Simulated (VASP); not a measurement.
A run of VASP 6.6.1 is set up as follows.

Contents of INCAR:

```
PREC = Accurate
ENCUT = 600
EDIFF = 1E-6
ISMEAR = 0
SIGMA = 0.01
LREAL = False
LASPH = True
NELM = 120
ALGO = Normal
ISIF = 2
LWAVE = False
LCHARG = False
NBANDS = 11
GGA_COMPAT = False
```

The input KPOINTS:

```
regular mesh
0
Gamma
  4 4 4
```

POSCAR

```
Mg2C
1.0
    0.0000000000      2.7109426181      2.7109426181
    2.7109426181      0.0000000000      2.7109426181
    2.7109426181      2.7109426181      0.0000000000
C Mg
1 2
Direct
    0.0000000000      0.0000000000      0.0000000000
    0.2500000000      0.2500000000      0.2500000000
    0.7500000000      0.7500000000      0.7500000000
```

Potentials or basis: VASP PAW LDA potentials, release 64 (C, Mg).

The run is started by

```console
$ cat potpaw_LDA.64/C/POTCAR potpaw_LDA.64/Mg/POTCAR > POTCAR
$ mpirun -np 1 vasp_std > vasp.out
```

Estimate the band gap on the k mesh.

0.70 eV, indirect (least direct gap 1.56 eV).

Predict the pressure.

-4.3 GPa.

Caveat: the k points lie up to 0.50 Å⁻¹ apart. As with any semilocal functional, this LDA gap is likely too small.

Timing: the LDA single point behind this (3 atoms in its input) took 3.4 s of wall time on one MPI rank of Intel Xeon Platinum 8375C (Ice Lake). The host was shared with other jobs.
